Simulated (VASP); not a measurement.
Runs of VASP 6.6.1 on Cd. The structure is that of space group I4/mmm (No. 139), or close to it. The cells are those of the table. 

| cell | gap on the mesh (eV) | pressure (GPa) |
| --- | --- | --- |
| a = 3.108, b = 3.108, c = 3.444 Å, angles 56.4, 56.4, 67.3°, 1 atom | none | 0.8 |
| a = 3.124, b = 3.124, c = 3.242 Å, angles 58.7, 58.7, 62.5°, 1 atom | none | 1.5 |
| a = 3.125, b = 3.125, c = 3.356 Å, angles 57.5, 57.5, 65.0°, 1 atom | none | (a) |
| a = 3.108, b = 3.108, c = 3.720 Å, angles 53.2, 53.2, 73.5°, 1 atom | none | (b) |
| a = 3.135, b = 3.135, c = 3.753 Å, angles 53.2, 53.2, 73.5°, 1 atom | none | -0.2 |

Alike in all rows: task single point; level PBE; potentials or basis VASP PAW PBE potentials, release 64 (Cd); no spin polarisation; k mesh 18 × 18 × 18; cutoff (eV) 520; smearing gaussian 0.15 eV.

Fill in the values left out.

(a) 0.5; (b) 0.9.

A k mesh can miss the band edges, and the runs leave out spin-orbit coupling on Cd.

A gap of «none» marks levels without a gap at the run's occupations.

Cost: 5 timed runs behind this (PBE single point) took 32 s to 2.3 min of wall time each (median 34 s), on one MPI rank of AMD EPYC 7R13 or Intel Xeon 6975P-C (Granite Rapids). Launch command: `mpirun -np 1 vasp_std > vasp.out`. The hosts were shared with other jobs.
